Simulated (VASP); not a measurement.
# Zn27Se26O (a cell with a defect) in VASP: electric field gradients with PBE

Aim: the electric field gradients of Zn27Se26O (a cell with a defect) with PBE.

Everything below comes from runs of VASP 6.6.1. Logs are shortened: lines on timing, memory, paths and dates and some standing lists are left out, and cuts for length are marked.

## (1) The cell of the first run

The cell holds a defect, 54 atoms: a = 12.023 Å, b = 12.023 Å, c = 12.023 Å, α = 60.00°, β = 60.00°, γ = 60.00°.

## (2) Electric field gradients, PBE

INCAR

```
PREC = Accurate
ENCUT = 520
EDIFF = 1E-8
ISMEAR = -1
SIGMA = 0.01
LREAL = Auto
LASPH = T
NELM = 80
ALGO = Normal
ISIF = 2
LWAVE = F
LCHARG = F
GGA = PE
LEFG = T
NBANDS = 276
LUSENCCL = F
```

KPOINTS

```
regular mesh
0
Gamma
  2 2 2
```

POSCAR

```
Zn27Se26O
1.0
    0.0000000000      8.5014000000      8.5014000000
    8.5014000000      0.0000000000      8.5014000000
    8.5014000000      8.5014000000      0.0000000000
Zn O Se
27 1 26
Direct
    0.0000000000      0.0000000000      0.0000000000
    0.0000000000      0.0000000000      0.3333333333
    0.0000000000      0.0000000000      0.6666666667
    0.0000000000      0.3333333333      0.0000000000
    0.0000000000      0.3333333333      0.3333333333
    0.0000000000      0.3333333333      0.6666666667
    0.0000000000      0.6666666667      0.0000000000
    0.0000000000      0.6666666667      0.3333333333
    0.0000000000      0.6666666667      0.6666666667
    0.3333333333      0.0000000000      0.0000000000
    0.3333333333      0.0000000000      0.3333333333
    0.3333333333      0.0000000000      0.6666666667
    0.3333333333      0.3333333333      0.0000000000
    0.3333333333      0.3333333333      0.3333333333
    0.3333333333      0.3333333333      0.6666666667
    0.3333333333      0.6666666667      0.0000000000
    0.3333333333      0.6666666667      0.3333333333
    0.3333333333      0.6666666667      0.6666666667
    0.6666666667      0.0000000000      0.0000000000
    0.6666666667      0.0000000000      0.3333333333
    0.6666666667      0.0000000000      0.6666666667
    0.6666666667      0.3333333333      0.0000000000
    0.6666666667      0.3333333333      0.3333333333
    0.6666666667      0.3333333333      0.6666666667
    0.6666666667      0.6666666667      0.0000000000
    0.6666666667      0.6666666667      0.3333333333
    0.6666666667      0.6666666667      0.6666666667
    0.0833333333      0.0833333333      0.0833333333
    0.0833333333      0.0833333333      0.4166666667
    0.0833333333      0.0833333333      0.7500000000
    0.0833333333      0.4166666667      0.0833333333
    0.0833333333      0.4166666667      0.4166666667
    0.0833333333      0.4166666667      0.7500000000
    0.0833333333      0.7500000000      0.0833333333
    0.0833333333      0.7500000000      0.4166666667
    0.0833333333      0.7500000000      0.7500000000
    0.4166666667      0.0833333333      0.0833333333
    0.4166666667      0.0833333333      0.4166666667
    0.4166666667      0.0833333333      0.7500000000
    0.4166666667      0.4166666667      0.0833333333
    0.4166666667      0.4166666667      0.4166666667
    0.4166666667      0.4166666667      0.7500000000
    0.4166666667      0.7500000000      0.0833333333
    0.4166666667      0.7500000000      0.4166666667
    0.4166666667      0.7500000000      0.7500000000
    0.7500000000      0.0833333333      0.0833333333
    0.7500000000      0.0833333333      0.4166666667
    0.7500000000      0.0833333333      0.7500000000
    0.7500000000      0.4166666667      0.0833333333
    0.7500000000      0.4166666667      0.4166666667
    0.7500000000      0.4166666667      0.7500000000
    0.7500000000      0.7500000000      0.0833333333
    0.7500000000      0.7500000000      0.4166666667
    0.7500000000      0.7500000000      0.7500000000
```

Potentials or basis: VASP PAW PBE potentials, release 64 (Zn, O, Se).

Run with:

```console
> cat potpaw_PBE.64/Zn/POTCAR potpaw_PBE.64/O/POTCAR potpaw_PBE.64/Se/POTCAR > POTCAR
> mpirun -np 1 vasp_std > vasp.out
```

OUTCAR:

```text
PREC = Accurate
   ENCUT = 520
   EDIFF = 1E-8
   ISMEAR = -1
   LREAL = Auto
   LASPH = T
   NELM = 80
   ISIF = 2
   GGA = PE

 ion  position               nearest neighbor table
   1  0.000  0.000  0.000-  28 2.45  30 2.45  34 2.45  46 2.45
   2  0.000  0.000  0.333-  28 2.45  29 2.45  35 2.45  47 2.45
   3  0.000  0.000  0.667-  30 2.45  29 2.45  36 2.45  48 2.45
   4  0.000  0.333  0.000-  28 2.45  31 2.45  33 2.45  49 2.45
   5  0.000  0.333  0.333-  50 2.45  31 2.45  29 2.45  32 2.45
   6  0.000  0.333  0.667-  30 2.45  32 2.45  33 2.45  51 2.45
[... 46 lines left out ...]
  53  0.750  0.750  0.417-   8 2.45  20 2.45  26 2.45  27 2.45
  54  0.750  0.750  0.750-  27 2.45  21 2.45  25 2.45   9 2.45

  LATTYP: Found a face centered cubic cell.
 ALAT       =    17.0028000000

  Lattice vectors:

 A1 = (   0.0000000000,   8.5014000000,   8.5014000000)
 A2 = (   8.5014000000,   0.0000000000,   8.5014000000)
 A3 = (   8.5014000000,   8.5014000000,   0.0000000000)

Analysis of symmetry for initial positions (statically):
=====================================================================
 Subroutine PRICEL returns:
 Original cell was already a primitive cell.

 Routine SETGRP: Setting up the symmetry group for a
 face centered cubic supercell.

 Subroutine GETGRP returns: Found 24 space group operations
 (whereof  6 operations were pure point group operations)
 out of a pool of 48 trial point group operations.

The static configuration has the point symmetry C_3v.
 The point group associated with its full space group is T_d .

Analysis of symmetry for dynamics (positions and initial velocities):
=====================================================================
 Subroutine PRICEL returns:
 Original cell was already a primitive cell.

 Routine SETGRP: Setting up the symmetry group for a
 face centered cubic supercell.

 Subroutine GETGRP returns: Found 24 space group operations
 (whereof  6 operations were pure point group operations)
 out of a pool of 48 trial point group operations.

The dynamic configuration has the point symmetry C_3v.
 The point group associated with its full space group is T_d .

 Subroutine INISYM returns: Found 24 space group operations
 (whereof  6 operations are pure point group operations),
 and found     1 'primitive' translations

----------------------------------------------------------------------------------------

                                     Primitive cell

  volume of cell :    1228.8570

  direct lattice vectors                    reciprocal lattice vectors
     0.000000000  8.501400000  8.501400000    -0.058813842  0.058813842  0.058813842
     8.501400000  0.000000000  8.501400000     0.058813842 -0.058813842  0.058813842
     8.501400000  8.501400000  0.000000000     0.058813842  0.058813842 -0.058813842

  length of vectors
    12.022795179 12.022795179 12.022795179     0.101868563  0.101868563  0.101868563

  position of ions in fractional coordinates (direct lattice)
     0.000000000  0.000000000  0.000000000
     0.000000000  0.000000000  0.333333333
     0.000000000  0.000000000  0.666666667
     0.000000000  0.333333333  0.000000000
     0.000000000  0.333333333  0.333333333
     0.000000000  0.333333333  0.666666667
[... 46 lines left out ...]
     0.750000000  0.750000000  0.416666667
     0.750000000  0.750000000  0.750000000

  ion indices of the primitive-cell ions
   primitive index   ion index
                 1           1
                 2           2
                 3           3
                 4           4
                 5           5
                 6           6
[... 46 lines left out ...]
                53          53
                54          54

----------------------------------------------------------------------------------------

 KPOINTS: regular mesh

Automatic generation of k-mesh.
[... 52 lines left out ...]
   POTIM  = 0.5000    time-step for ionic-motion
   TEBEG  =    0.0;   TEEND  =   0.0 temperature during run
   PSTRESS=    0.0 pullay stress
   NELECT =     486.0000    total number of electrons
   NUPDOWN=      -1.0000    fix difference up-down
   EMIN   =  10.00;   EMAX   =-10.00  energy-range for DOS
   EFERMI =   0.00;   METHOD = LEGACY
   ISMEAR =    -1;   SIGMA  =   0.01  broadening in eV -4-tet -1-fermi 0-gaus
   EFERMI_NEDOS =   21; number of points for ismear=-14 and -15
   IALGO  =     38    algorithm
   IMIX   =      4    mixing-type and parameters
     AMIX     =   0.40;   BMIX     =  1.00
     AMIX_MAG =   1.60;   BMIX_MAG =  1.00
  volume/ion in A,a.u.               =      22.76       153.57
  Fermi-wavevector in a.u.,A,eV,Ry     =   1.201673  2.270834 19.647073  1.444019
  Thomas-Fermi vector in A             =   2.337476
   LORBIT       =      0    0 simple, 1 ext, 2 COOP (PROOUT), +10 PAW based schemes
   GGA     = PE    functional components
   LHFCALC =     F    Hartree Fock is set to
   AEXX    =    0.0000 exact exchange contribution
   IVDW    =     0    specifies the selected vdW correction
   LEPSILON=     F    determine dielectric tensor
   LRPA    =     F    only Hartree local field effects (RPA)
 non-spin polarized calculation
  energy-cutoff  :      520.00
  volume of cell :     1228.86
 maximum number of plane-waves:     33138
 NGX is ok and might be reduce to    90

 number of electron     486.0000319 magnetization

 Free energy of the ion-electron system (eV)
  ---------------------------------------------------
  ext. energy  EPLUGINS =         0.00000000
  ---------------------------------------------------
  free energy    TOTEN  =      -163.28659452 eV

  energy without entropy =     -163.28659452  energy(sigma->0) =     -163.28659452

 E-fermi :   1.7575     XC(G=0):  -9.2691

 val. band max:        1.4653727489   @ k =   0.0000   0.0000   0.0000
 cond. band min:       2.6407077660   @ k =   0.0000   0.0000   0.0000
 fundamental gap:      1.1753350170
 Fermi energy:         1.7575402221

 k-point     1 :       0.0000    0.0000    0.0000
  band No.  band energies     occupation
      1     -13.5575      2.00000
      2     -11.7583      2.00000
      3     -11.2227      2.00000
      4     -11.2227      2.00000
      5     -11.2227      2.00000
      6     -11.2227      2.00000
[... 763 lines left out ...]
    254       5.1100      0.00000
    255       5.1100      0.00000
 [bands above 255 left out]

------------------------ aborting loop because EDIFF is reached ----------------------------------------

  FORCE on cell =-STRESS in cart. coord.  units (eV):
  Direction    XX          YY          ZZ          XY          YZ          ZX
  --------------------------------------------------------------------------------------
  -------------------------------------------------------------------------------------
  Total       11.8728433     11.8728433     11.8728433      0.0000000      0.0000000     -0.0000000
  in kB       15.4797509     15.4797509     15.4797509      0.0000000      0.0000000     -0.0000000
  external PRESSURE =      15.4797509 kB  Pullay stress =       0.0000000 kB

 VOLUME and BASIS-vectors are now :
 -----------------------------------------------------------------------------
  energy-cutoff  :      520.00
  volume of cell :     1228.86
      direct lattice vectors                 reciprocal lattice vectors
     0.000000000  8.501400000  8.501400000    -0.058813842  0.058813842  0.058813842
     8.501400000  0.000000000  8.501400000     0.058813842 -0.058813842  0.058813842
     8.501400000  8.501400000  0.000000000     0.058813842  0.058813842 -0.058813842

 POSITION                                       TOTAL-FORCE (eV/Angst)
 -----------------------------------------------------------------------------------
      0.00000      0.00000      0.00000         0.844204      0.844204      0.844204
      2.83380      2.83380      0.00000        -0.844204     -0.844204      0.844204
      5.66760      5.66760      0.00000        -0.000000      0.000000     -0.025898
      2.83380      0.00000      2.83380        -0.844204      0.844204     -0.844204
      5.66760      2.83380      2.83380        -0.002733      0.000352      0.000352
      8.50140      5.66760      2.83380        -0.000352      0.002733      0.000352
[... 46 lines left out ...]
      9.91830      9.91830     12.75210        -0.000000      0.000000      0.000769
     12.75210     12.75210     12.75210         0.001581      0.001581      0.001581
 -----------------------------------------------------------------------------------
    total drift:                               -0.000027     -0.000027     -0.000032

  FREE ENERGIE OF THE ION-ELECTRON SYSTEM (eV)
  ---------------------------------------------------
  free  energy   TOTEN  =      -163.2865945221 eV

  energy  without entropy=     -163.2865945221  energy(sigma->0) =     -163.28659452

 Electric field gradients (V/A^2)
---------------------------------------------------------------------
 ion       V_xx      V_yy      V_zz      V_xy      V_xz      V_yz
---------------------------------------------------------------------
   1      -0.000    -0.000    -0.000    21.086    21.086    21.086
   2       0.000     0.000    -0.000    21.086   -21.083   -21.083
   3      -0.212    -0.212     0.423     0.526     0.002     0.002
   4       0.000    -0.000     0.000   -21.083    21.086   -21.083
   5       0.265    -0.133    -0.133     0.042     0.042     0.096
   6      -0.133     0.265    -0.133     0.042    -0.093    -0.038
[... 46 lines left out ...]
  53       0.151     0.151    -0.302     0.277     0.000     0.000
  54      -0.000    -0.000     0.000    -0.159    -0.159    -0.159
---------------------------------------------------------------------

 Electric field gradients after diagonalization (V/A^2)
 (convention: |V_zz| > |V_xx| > |V_yy|)
----------------------------------------------------------------------
 ion       V_xx      V_yy      V_zz     asymmetry (V_yy - V_xx)/ V_zz
----------------------------------------------------------------------
   1     -21.086   -21.086    42.173       0.000
   2     -21.086   -21.082    42.168       0.000
   3       0.424     0.314    -0.738       0.148
   4     -21.086   -21.082    42.168       0.000
   5      -0.229    -0.047     0.276       0.656
   6      -0.225    -0.050     0.275       0.638
[... 46 lines left out ...]
  53      -0.302    -0.127     0.428       0.409
  54       0.159     0.159    -0.317       0.000
----------------------------------------------------------------------

           NMR quadrupolar parameters

 Cq : quadrupolar parameter    Cq=e*Q*V_zz/h
 eta: asymmetry parameters     (V_yy - V_xx)/ V_zz
 Q  : nuclear electric quadrupole moment in mb (millibarn)
----------------------------------------------------------------------
 ion       Cq(MHz)       eta       Q (mb)
----------------------------------------------------------------------
   1       0.102       0.000       1.000
   2       0.102       0.000       1.000
   3      -0.002       0.148       1.000
   4       0.102       0.000       1.000
   5       0.001       0.656       1.000
   6       0.001       0.638       1.000
[... 46 lines left out ...]
  53       0.001       0.409       1.000
  54      -0.001       0.000       1.000
----------------------------------------------------------------------
```

It took 4.4 min on 1 × NVIDIA H100 80GB with 1 thread of Intel Xeon 8481C, shared host; peak memory 2.2 GiB.

What came out:

```
Free energy                             : -163.2866 eV
Pressure                                : 1.5 GPa
Largest force                           : 1.462 eV/Å
Band gap on the k mesh                  : 1.18 eV
Largest electric field gradient by atom : Zn +42.2, -0.7, +0.3, +0.0, +0.1 (each value once); O +0.0; Se +12.1, +0.0, -0.3, +0.4 (each value once) V/Å²
```

Forces on the atoms (eV/Å):
```
Zn   0.844  0.844  0.844
Zn  -0.844 -0.844  0.844
Zn   0.000  0.000 -0.026
Zn  -0.844  0.844 -0.844
Zn  -0.003  0.000  0.000
Zn   0.000  0.003  0.000
Zn   0.000 -0.026  0.000
Zn   0.000  0.000  0.003
Zn   0.026  0.000  0.000
Zn   0.844 -0.844 -0.844
Zn   0.000 -0.003  0.000
Zn   0.003  0.000  0.000
Zn   0.000  0.000 -0.003
Zn   0.000  0.000  0.000
Zn   0.000  0.000 -0.003
Zn   0.003  0.000  0.000
Zn   0.000 -0.003  0.000
Zn  -0.003  0.003  0.003
Zn  -0.026  0.000  0.000
Zn   0.000  0.000  0.003
Zn   0.000  0.026  0.000
Zn   0.000  0.003  0.000
Zn  -0.003  0.000  0.000
Zn   0.003 -0.003  0.003
Zn   0.000  0.000  0.026
Zn   0.003  0.003 -0.003
Zn  -0.003 -0.003 -0.003
O    0.000  0.000  0.000
Se  -0.080 -0.080  0.045
Se   0.080  0.080  0.045
Se  -0.080  0.045 -0.080
Se   0.000  0.000  0.000
Se  -0.045  0.080 -0.080
Se   0.080  0.045  0.080
Se  -0.045 -0.080  0.080
Se   0.002 -0.002 -0.002
Se   0.045 -0.080 -0.080
Se   0.000  0.000  0.000
Se   0.080 -0.045 -0.080
Se   0.000  0.000  0.000
Se   0.000  0.000  0.000
Se   0.000  0.000 -0.001
Se   0.080 -0.080 -0.045
Se   0.000 -0.001  0.000
Se   0.001  0.000  0.000
Se   0.045  0.080  0.080
Se  -0.080 -0.045  0.080
Se  -0.002  0.002 -0.002
Se  -0.080  0.080 -0.045
Se  -0.001  0.000  0.000
Se   0.000  0.001  0.000
Se  -0.002 -0.002  0.002
Se   0.000  0.000  0.001
Se   0.002  0.002  0.002
```

Levels at points of the mesh, in eV from the valence-band top:
```tsv
k point	band 239	band 240	band 241	band 242	band 243	band 244	band 245	band 246	band 247	band 248
(0.00, 0.00, 0.00)	-0.50	-0.50	0.00	0.00	0.00	1.18	2.29	2.68	2.68	2.68
(0.50, 0.00, 0.00)	-0.67	-0.24	-0.24	-0.23	-0.23	2.35	2.50	2.56	3.26	3.44
(0.50, 0.50, 0.00)	-0.60	-0.37	-0.37	-0.33	-0.33	2.88	3.07	3.08	3.40	3.49
```

Electric field gradients, principal values (V/Å²):
| atom | least | middle | greatest (by size) |
| --- | --- | --- | --- |
| 1 Zn | -21.086 | -21.086 | 42.173 |
| 2 Zn | -21.082 | -21.086 | 42.168 |
| 3 Zn | 0.314 | 0.424 | -0.738 |
| 4 Zn | -21.082 | -21.086 | 42.168 |
| 5 Zn | -0.047 | -0.229 | 0.276 |
| 6 Zn | -0.050 | -0.225 | 0.275 |
| 7 Zn | 0.314 | 0.424 | -0.738 |
| 8 Zn | -0.050 | -0.225 | 0.275 |
| 9 Zn | 0.311 | 0.423 | -0.734 |
| 10 Zn | -21.082 | -21.086 | 42.168 |
| 11 Zn | -0.047 | -0.229 | 0.276 |
| 12 Zn | -0.050 | -0.225 | 0.275 |
| 13 Zn | -0.047 | -0.229 | 0.276 |
| 14 Zn | -0.002 | -0.002 | 0.003 |
| 15 Zn | -0.046 | -0.229 | 0.275 |
| 16 Zn | -0.050 | -0.225 | 0.275 |
| 17 Zn | -0.046 | -0.229 | 0.275 |
| 18 Zn | -0.063 | -0.067 | 0.130 |
| 19 Zn | 0.314 | 0.424 | -0.738 |
| 20 Zn | -0.050 | -0.225 | 0.275 |
| 21 Zn | 0.311 | 0.423 | -0.734 |
| 22 Zn | -0.050 | -0.225 | 0.275 |
| 23 Zn | -0.046 | -0.229 | 0.275 |
| 24 Zn | -0.063 | -0.067 | 0.130 |
| 25 Zn | 0.311 | 0.423 | -0.734 |
| 26 Zn | -0.063 | -0.067 | 0.130 |
| 27 Zn | -0.067 | -0.067 | 0.135 |
| 28 O | -0.003 | -0.003 | 0.005 |
| 29 Se | -5.977 | -6.117 | 12.094 |
| 30 Se | -5.977 | -6.117 | 12.094 |
| 31 Se | -5.977 | -6.117 | 12.094 |
| 32 Se | -0.018 | -0.018 | 0.036 |
| 33 Se | -5.976 | -6.117 | 12.094 |
| 34 Se | -5.977 | -6.117 | 12.094 |
| 35 Se | -5.976 | -6.117 | 12.094 |
| 36 Se | 0.159 | 0.159 | -0.317 |
| 37 Se | -5.977 | -6.117 | 12.094 |
| 38 Se | -0.018 | -0.018 | 0.036 |
| 39 Se | -5.976 | -6.117 | 12.094 |
| 40 Se | -0.018 | -0.018 | 0.036 |
| 41 Se | -0.018 | -0.018 | 0.036 |
| 42 Se | -0.127 | -0.302 | 0.428 |
| 43 Se | -5.976 | -6.117 | 12.094 |
| 44 Se | -0.127 | -0.302 | 0.428 |
| 45 Se | -0.127 | -0.302 | 0.428 |
| 46 Se | -5.977 | -6.117 | 12.094 |
| 47 Se | -5.976 | -6.117 | 12.094 |
| 48 Se | 0.159 | 0.159 | -0.317 |
| 49 Se | -5.976 | -6.117 | 12.094 |
| 50 Se | -0.127 | -0.302 | 0.428 |
| 51 Se | -0.127 | -0.302 | 0.428 |
| 52 Se | 0.159 | 0.159 | -0.317 |
| 53 Se | -0.127 | -0.302 | 0.428 |
| 54 Se | 0.159 | 0.159 | -0.317 |

Caveat: without QUAD_EFG the Cq values of the log hold for a quadrupole moment of 1 mb, not for the nuclei.
